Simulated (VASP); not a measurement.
# HfGa2Te3 (I4/mmm) in VASP: a series of runs

HfGa2Te3 is run at these levels: PBE; tasks: single point.

Everything below comes from runs of VASP 6.6.1. Logs are shortened: lines on timing, memory, paths and dates and some standing lists are left out, and cuts for length are marked.

### 1 The cell of the first run

It takes space group I4/mmm (No. 139, tetragonal). The conventional cell has a = 5.775 Å, b = 5.775 Å, c = 10.837 Å, α = 90.00°, β = 90.00°, γ = 90.00°. Hf (site symmetry 4/mmm) has 4 Te at 2.89 Å within 3.8 Å. Within 3.6 Å of Ga (site symmetry -4m2) lie 2 Te at 2.71 Å. Within 3.6 Å of Te (site symmetry mmm) lie 2 Ga at 2.71 Å and 2 Hf at 2.89 Å and 2 Te at 2.89 Å. Within 3.8 Å of Te (site symmetry 4/mmm) lie 4 Te at 2.89 Å.

The cell was generated, and may not be a known phase.

### 2 Single point, PBE

INCAR reads:

```
SYSTEM = HfGa2Te3
  PREC = Accurate
  ENCUT = 520
  EDIFF = 1E-6
  ISMEAR = 0
  SIGMA = 0.1
  LREAL = .FALSE.
  LASPH = .TRUE.
  NELM = 80
  ALGO = Normal
  ISIF = 2
  LWAVE = .FALSE.
  LCHARG = .TRUE.
  GGA = PE
  LELF = .TRUE.
  LVHAR = .TRUE.
  NBANDS = 36
```

KPOINTS reads:

```
Automatic mesh
0
G
  4 4 4
  0 0 0
```

POSCAR reads:

```
HfGa2Te3
1.0
   -2.8877374200      2.8877374200      5.4186065100
    2.8877374200     -2.8877374200      5.4186065100
    2.8877374200      2.8877374200     -5.4186065100
Hf Ga Te
1 2 3
Direct
    0.5000000000      0.5000000000      0.0000000000
    0.7500000000      0.2500000000      0.5000000000
    0.2500000000      0.7500000000      0.5000000000
    0.5000000000      0.0000000000      0.5000000000
    0.0000000000      0.5000000000      0.5000000000
    0.0000000000      0.0000000000      0.0000000000
```

Potentials or basis: VASP PAW PBE potentials, release 64 (Hf_pv, Ga_d, Te).

Launch:

```bash
cat potpaw_PBE.64/Hf_pv/POTCAR potpaw_PBE.64/Ga_d/POTCAR potpaw_PBE.64/Te/POTCAR > POTCAR
mpirun -np 1 vasp_std > vasp.out
```

OUTCAR:

```text
SYSTEM = HfGa2Te3
   PREC = Accurate
   ENCUT = 520
   EDIFF = 1E-6
   ISMEAR = 0
   LREAL = .FALSE.
   LASPH = .TRUE.
   NELM = 80
   ISIF = 2
   GGA = PE

 ion  position               nearest neighbor table
   1  0.500  0.500  0.000-   4 2.89   5 2.89   4 2.89   5 2.89
   2  0.750  0.250  0.500-   4 2.71   5 2.71
   3  0.250  0.750  0.500-   4 2.71   5 2.71
   4  0.500  0.000  0.500-   2 2.71   3 2.71   1 2.89   6 2.89   1 2.89   6 2.89
   5  0.000  0.500  0.500-   2 2.71   3 2.71   1 2.89   6 2.89   6 2.89   1 2.89
   6  0.000  0.000  0.000-   4 2.89   5 2.89   5 2.89   4 2.89

  LATTYP: Found a body centered tetragonal cell.
 ALAT       =     5.7754748400
 C/A-ratio  =     1.8764193976

  Lattice vectors:

 A1 = (  -2.8877374200,   2.8877374200,   5.4186065100)
 A2 = (   2.8877374200,  -2.8877374200,   5.4186065100)
 A3 = (   2.8877374200,   2.8877374200,  -5.4186065100)

Analysis of symmetry for initial positions (statically):
=====================================================================
 Subroutine PRICEL returns:
 Original cell was already a primitive cell.

 Routine SETGRP: Setting up the symmetry group for a
 body centered tetragonal supercell.

 Subroutine GETGRP returns: Found 16 space group operations
 (whereof 16 operations were pure point group operations)
 out of a pool of 16 trial point group operations.

The static configuration has the point symmetry D_4h.

Analysis of symmetry for dynamics (positions and initial velocities):
=====================================================================
 Subroutine PRICEL returns:
 Original cell was already a primitive cell.

 Routine SETGRP: Setting up the symmetry group for a
 body centered tetragonal supercell.

 Subroutine GETGRP returns: Found 16 space group operations
 (whereof 16 operations were pure point group operations)
 out of a pool of 16 trial point group operations.

The dynamic configuration has the point symmetry D_4h.

 Subroutine INISYM returns: Found 16 space group operations
 (whereof 16 operations are pure point group operations),
 and found     1 'primitive' translations

----------------------------------------------------------------------------------------

                                     Primitive cell

  volume of cell :     180.7436

  direct lattice vectors                    reciprocal lattice vectors
    -2.887737420  2.887737420  5.418606510     0.000000000  0.173145937  0.092274646
     2.887737420 -2.887737420  5.418606510     0.173145937  0.000000000  0.092274646
     2.887737420  2.887737420 -5.418606510     0.173145937  0.173145937  0.000000000

  length of vectors
     6.785230381  6.785230381  6.785230381     0.196199199  0.196199199  0.244865332

  position of ions in fractional coordinates (direct lattice)
     0.500000000  0.500000000  0.000000000
     0.750000000  0.250000000  0.500000000
     0.250000000  0.750000000  0.500000000
     0.500000000  0.000000000  0.500000000
     0.000000000  0.500000000  0.500000000
     0.000000000  0.000000000  0.000000000

  ion indices of the primitive-cell ions
   primitive index   ion index
                 1           1
                 2           2
                 3           3
                 4           4
                 5           5
                 6           6

----------------------------------------------------------------------------------------

 KPOINTS: Automatic mesh

Automatic generation of k-mesh.
 Grid dimensions read from file:
 generate k-points for:    4    4    4

 Generating k-lattice:

  Cartesian coordinates                     Fractional coordinates (reciprocal lattice)
     0.000000000  0.043286484  0.023068662     0.250000000 -0.000000000  0.000000000
     0.043286484  0.000000000  0.023068662    -0.000000000  0.250000000  0.000000000
     0.043286484  0.043286484  0.000000000     0.000000000  0.000000000  0.250000000

  Length of vectors
     0.049049800  0.049049800  0.061216333

  Shift w.r.t. Gamma in fractional coordinates (k-lattice)
     0.000000000  0.000000000  0.000000000

 Subroutine IBZKPT returns following result:
 ===========================================

 Found     13 irreducible k-points:

 Following reciprocal coordinates:
            Coordinates               Weight
  0.000000  0.000000  0.000000      1.000000
  0.250000  0.000000  0.000000      8.000000
  0.500000  0.000000  0.000000      4.000000
  0.250000  0.250000  0.000000      8.000000
  0.500000  0.250000  0.000000     16.000000
 -0.250000  0.250000  0.000000      4.000000
  0.500000  0.500000  0.000000      2.000000
  0.250000  0.250000  0.250000      2.000000
 -0.250000  0.250000  0.250000      4.000000
  0.500000  0.500000  0.250000      4.000000
 -0.250000  0.500000  0.250000      8.000000
 -0.250000 -0.250000  0.250000      2.000000
  0.500000  0.500000  0.500000      1.000000
   k-points           NKPTS =     13   k-points in BZ     NKDIM =     13   number of bands    NBANDS=     36
   number of dos      NEDOS =    301   number of ions     NIONS =      6
   total plane-waves  NPLWV = 125000
   dimension x,y,z NGX =    50 NGY =   50 NGZ =   50
   dimension x,y,z NGXF=   100 NGYF=  100 NGZF=  100
   ions per type =               1   2   3
   NGX,Y,Z   is equivalent  to a cutoff of  12.25, 12.25, 12.25 a.u.
   NGXF,Y,Z  is equivalent  to a cutoff of  24.50, 24.50, 24.50 a.u.
 SYSTEM =  HfGa2Te3
   PREC   = accura    normal or accurate (medium, high low for compatibility)
   ISTART =      0    job   : 0-new  1-cont  2-samecut
   ICHARG =      2    charge: 1-file 2-atom 10-const
   ISPIN  =      1    spin polarized calculation?
   LNONCOLLINEAR =      F non collinear calculations
   LSORBIT =      F    spin-orbit coupling
   LASPH  =      T    aspherical Exc in radial PAW
   ENCUT  =  520.0 eV  38.22 Ry    6.18 a.u.  12.62 12.62 12.62*2*pi/ulx,y,z
   NELM   =     80;   NELMIN=  2; NELMDL= -5     # of ELM steps
   EDIFF  = 0.1E-05   stopping-criterion for ELM
   LREAL  =      F    real-space projection
   EDIFFG = 0.1E-04   stopping-criterion for IOM
   NSW    =      0    number of steps for IOM
   IBRION =     -1    ionic relax: 0-MD 1-quasi-New 2-CG
   NFREE  =      0    steps in history (QN), initial steepest desc. (CG)
   ISIF   =      2    stress and relaxation
   ISYM   =      2    0-nonsym 1-usesym 2-fastsym
   POTIM  = 0.5000    time-step for ionic-motion
   TEBEG  =    0.0;   TEEND  =   0.0 temperature during run
   PSTRESS=    0.0 pullay stress
   NELECT =      54.0000    total number of electrons
   NUPDOWN=      -1.0000    fix difference up-down
   EMIN   =  10.00;   EMAX   =-10.00  energy-range for DOS
   EFERMI =   0.00;   METHOD = LEGACY
   ISMEAR =     0;   SIGMA  =   0.10  broadening in eV -4-tet -1-fermi 0-gaus
   EFERMI_NEDOS =   21; number of points for ismear=-14 and -15
   IALGO  =     38    algorithm
   IMIX   =      4    mixing-type and parameters
     AMIX     =   0.40;   BMIX     =  1.00
     AMIX_MAG =   1.60;   BMIX_MAG =  1.00
  volume/ion in A,a.u.               =      30.12       203.29
  Fermi-wavevector in a.u.,A,eV,Ry     =   1.094423  2.068159 16.296528  1.197761
  Thomas-Fermi vector in A             =   2.230727
   LORBIT       =      0    0 simple, 1 ext, 2 COOP (PROOUT), +10 PAW based schemes
   GGA     = PE    functional components
   LHFCALC =     F    Hartree Fock is set to
   AEXX    =    0.0000 exact exchange contribution
   IVDW    =     0    specifies the selected vdW correction
   LEPSILON=     F    determine dielectric tensor
   LRPA    =     F    only Hartree local field effects (RPA)
 non-spin polarized calculation
 Gauss-broadening in eV      SIGMA  =   0.10
  energy-cutoff  :      520.00
  volume of cell :      180.74
 maximum number of plane-waves:      4892
   NGX = 25   NGY = 25   NGZ = 25

 number of electron      54.0000016 magnetization

 Free energy of the ion-electron system (eV)
  ---------------------------------------------------
  ext. energy  EPLUGINS =         0.00000000
  ---------------------------------------------------
  free energy    TOTEN  =       -21.88085146 eV

  energy without entropy =      -21.85437572  energy(sigma->0) =      -21.86761359

 E-fermi :   5.2146     XC(G=0):  -9.2826

 val. band max:        5.1917997512   @ k =  -0.2500   0.5000   0.2500
 cond. band min:       5.2160136413   @ k =  -0.2500   0.2500   0.2500
 fundamental gap:      0.0242138901
 Fermi energy:         5.2145595588

 k-point     1 :       0.0000    0.0000    0.0000
  band No.  band energies     occupation
      1     -26.7847      2.00000
      2     -26.7847      2.00000
      3     -26.6988      2.00000
      4     -10.0496      2.00000
      5      -9.8899      2.00000
      6      -9.8206      2.00000
[... 28 lines left out ...]
     35       8.7727      0.00000
     36       8.7751      0.00000

 k-point     2 :       0.2500    0.0000    0.0000
  band No.  band energies     occupation
      1     -26.7846      2.00000
      2     -26.7844      2.00000
      3     -26.6987      2.00000
      4     -10.0047      2.00000
      5      -9.9015      2.00000
      6      -9.8199      2.00000
[... 28 lines left out ...]
     35       8.2287      0.00000
     36       8.3753      0.00000

 k-point     3 :       0.5000    0.0000    0.0000
  band No.  band energies     occupation
      1     -26.7845      2.00000
      2     -26.7841      2.00000
      3     -26.6987      2.00000
      4      -9.9402      2.00000
      5      -9.9364      2.00000
      6      -9.8174      2.00000
[... 28 lines left out ...]
     35       8.3029      0.00000
     36       9.2365      0.00000
[... 313 lines left out ...]
 k-point    12 :      -0.2500   -0.2500    0.2500
  band No.  band energies     occupation
      1     -26.7847      2.00000
      2     -26.7847      2.00000
      3     -26.6988      2.00000
      4      -9.9777      2.00000
      5      -9.9247      2.00000
      6      -9.8188      2.00000
[... 28 lines left out ...]
     35       8.3975      0.00000
     36       8.7279      0.00000

 k-point    13 :       0.5000    0.5000    0.5000
  band No.  band energies     occupation
      1     -26.7847      2.00000
      2     -26.7847      2.00000
      3     -26.6988      2.00000
      4      -9.9585      2.00000
      5      -9.8956      2.00000
      6      -9.8170      2.00000
[... 28 lines left out ...]
     35       7.7009      0.00000
     36       8.0585      0.00000

------------------------ aborting loop because EDIFF is reached ----------------------------------------

  FORCE on cell =-STRESS in cart. coord.  units (eV):
  Direction    XX          YY          ZZ          XY          YZ          ZX
  --------------------------------------------------------------------------------------
  -------------------------------------------------------------------------------------
  Total        2.0344109      2.0344109      8.9577866      0.0000000      0.0000000      0.0000000
  in kB       18.0337588     18.0337588     79.4050801      0.0000000      0.0000000      0.0000000
  external PRESSURE =      38.4908659 kB  Pullay stress =       0.0000000 kB

 VOLUME and BASIS-vectors are now :
 -----------------------------------------------------------------------------
  energy-cutoff  :      520.00
  volume of cell :      180.74
      direct lattice vectors                 reciprocal lattice vectors
    -2.887737420  2.887737420  5.418606510     0.000000000  0.173145937  0.092274646
     2.887737420 -2.887737420  5.418606510     0.173145937  0.000000000  0.092274646
     2.887737420  2.887737420 -5.418606510     0.173145937  0.173145937  0.000000000

 POSITION                                       TOTAL-FORCE (eV/Angst)
 -----------------------------------------------------------------------------------
      0.00000      0.00000      5.41861        -0.000000      0.000000      0.000000
      0.00000      2.88774      2.70930         0.000000     -0.000000     -0.000000
      2.88774      0.00000      2.70930         0.000000      0.000000     -0.000000
      0.00000      2.88774      0.00000        -0.000000      0.000000      0.000000
      2.88774      0.00000      0.00000        -0.000000      0.000000      0.000000
      0.00000      0.00000      0.00000        -0.000000      0.000000      0.000000
 -----------------------------------------------------------------------------------
    total drift:                               -0.000000      0.000000     -0.000000

  FREE ENERGIE OF THE ION-ELECTRON SYSTEM (eV)
  ---------------------------------------------------
  free  energy   TOTEN  =       -21.8808514584 eV

  energy  without entropy=      -21.8543757200  energy(sigma->0) =      -21.86761359
```

It took 50 s on 1 thread of Intel Xeon 6975P-C (Granite Rapids), shared host; peak memory 0.38 GiB.

Results:

| Quantity | Value |
| --- | --- |
| Free energy | -21.8809 eV |
| Pressure | 3.8 GPa |
| Band gap on the k mesh | zero (bands 27 and 28 overlap by 1.26 eV) |

Stress tensor (GPa, compression positive):
```
1.80 0.00 0.00
0.00 1.80 0.00
0.00 0.00 7.94
```

Levels at points of the mesh, in eV from the Fermi level:
| k point | band 23 | band 24 | band 25 | band 26 | band 27 | band 28 | band 29 | band 30 | band 31 | band 32 |
| --- | --- | --- | --- | --- | --- | --- | --- | --- | --- | --- |
| (0.00, 0.00, 0.00) | -3.26 | -1.37 | -1.27 | -1.27 | -0.76 | 0.04 | 1.01 | 1.51 | 1.62 | 1.98 |
| (0.50, 0.00, 0.00) | -2.23 | -2.06 | -1.83 | -1.53 | -0.45 | 0.29 | 0.55 | 0.63 | 1.09 | 1.25 |
| (0.50, 0.50, 0.00) | -2.69 | -2.38 | -1.88 | -1.78 | -0.79 | -0.25 | 0.34 | 1.38 | 1.87 | 2.05 |
| (0.50, 0.50, 0.50) | -3.20 | -1.59 | -0.71 | -0.24 | -0.05 | -0.05 | 0.49 | 0.65 | 1.04 | 1.04 |

Caveat: the stress differs along the axes, from 2 to 8 GPa; spin-orbit coupling is left out, which moves the levels of the heavy elements.

### 3 Single point, PBE

This run uses another cell than the first one, of 35.09 Å³/atom.

INCAR reads:

```
SYSTEM = HfGa2Te3
ALGO = Normal
EDIFF = 1E-6
ENCUT = 520
GGA = PE
ISIF = 2
ISMEAR = 0
LASPH = .True.
LCHARG = .False.
LREAL = .False.
LWAVE = .False.
NBANDS = 36
NELM = 80
PREC = Accurate
SIGMA = 0.1
```

KPOINTS reads:

```
k-points
0
Gamma
  4 4 4
  0 0 0
```

POSCAR: that of step 2 with these lines changed.

```diff
@@ -2,5 +2,5 @@
 1.0
-   -2.8877374200      2.8877374200      5.4186065100
-    2.8877374200     -2.8877374200      5.4186065100
-    2.8877374200      2.8877374200     -5.4186065100
+   -2.9156989708      2.9156989708      6.1921283937
+    2.9156989708     -2.9156989708      6.1921283937
+    2.9156989708      2.9156989708     -6.1921283937
 Hf Ga Te
```

Potentials or basis: VASP PAW PBE potentials, release 64 (Hf_pv, Ga_d, Te).

Launch:

```bash
cat potpaw_PBE.64/Hf_pv/POTCAR potpaw_PBE.64/Ga_d/POTCAR potpaw_PBE.64/Te/POTCAR > POTCAR
mpirun -np 1 vasp_std > vasp.out
```

OUTCAR:

```text
SYSTEM = HfGa2Te3
   EDIFF = 1E-6
   ENCUT = 520
   GGA = PE
   ISIF = 2
   ISMEAR = 0
   LASPH = .True.
   LREAL = .False.
   NELM = 80
   PREC = Accurate

 ion  position               nearest neighbor table
   1  0.500  0.500  0.000-   4 2.92   5 2.92   4 2.92   5 2.92
   2  0.750  0.250  0.500-   4 3.10   5 3.10
   3  0.250  0.750  0.500-   4 3.10   5 3.10
   4  0.500  0.000  0.500-   1 2.92   6 2.92   1 2.92   6 2.92   3 3.10   2 3.10
   5  0.000  0.500  0.500-   1 2.92   6 2.92   6 2.92   1 2.92   3 3.10   2 3.10
   6  0.000  0.000  0.000-   4 2.92   5 2.92   5 2.92   4 2.92

  LATTYP: Found a body centered tetragonal cell.
 ALAT       =     5.8313979416
[... 698 lines left out ...]
  Total        0.2086895      0.2086895      0.3879137      0.0000000      0.0000000      0.0000000
  in kB        1.5879097      1.5879097      2.9516194      0.0000000      0.0000000      0.0000000
  external PRESSURE =       2.0424796 kB  Pullay stress =       0.0000000 kB

 VOLUME and BASIS-vectors are now :
 -----------------------------------------------------------------------------
  energy-cutoff  :      520.00
  volume of cell :      210.56
      direct lattice vectors                 reciprocal lattice vectors
    -2.915698971  2.915698971  6.192128394     0.000000000  0.171485467  0.080747680
     2.915698971 -2.915698971  6.192128394     0.171485467  0.000000000  0.080747680
     2.915698971  2.915698971 -6.192128394     0.171485467  0.171485467  0.000000000

 POSITION                                       TOTAL-FORCE (eV/Angst)
 -----------------------------------------------------------------------------------
      0.00000      0.00000      6.19213         0.000000     -0.000000      0.000000
     -0.00000      2.91570      3.09606         0.000000     -0.000000     -0.000000
      2.91570     -0.00000      3.09606        -0.000000      0.000000     -0.000000
      0.00000      2.91570      0.00000         0.000000     -0.000000      0.000000
      2.91570      0.00000      0.00000         0.000000     -0.000000      0.000000
      0.00000      0.00000      0.00000         0.000000     -0.000000      0.000000
 -----------------------------------------------------------------------------------
    total drift:                               -0.000000     -0.000000      0.000000

  FREE ENERGIE OF THE ION-ELECTRON SYSTEM (eV)
  ---------------------------------------------------
  free  energy   TOTEN  =       -22.5132452425 eV

  energy  without entropy=      -22.4642474377  energy(sigma->0) =      -22.48874634
```

stdout:

```text
POSCAR found type information on POSCAR HfGaTe
 POSCAR found :  3 types and       6 ions
 scaLAPACK will be used
 LDA part: xc-table for (Slater+PW92), standard interpolation
 POSCAR, INCAR and KPOINTS ok, starting setup
 FFT: planning ... GRIDC
 FFT: planning ... GRID_SOFT
 FFT: planning ... GRID
 WAVECAR not read
 entering main loop
```

Run time: 70 s. Hardware: 1 thread of Intel Xeon 6975P-C (Granite Rapids), shared host; peak memory 0.46 GiB.

Results:

- Free energy: -22.5132 eV
- Pressure: 0.2 GPa
- Band gap on the k mesh: zero (bands 27 and 28 overlap by 0.99 eV)

Stress tensor (GPa, compression positive):
```
0.16 0.00 0.00
0.00 0.16 0.00
0.00 0.00 0.30
```

Caveat: spin-orbit coupling is left out, which moves the levels of the heavy elements.

The gap in the log of VASP goes by the Fermi energy; the results here count the filled bands.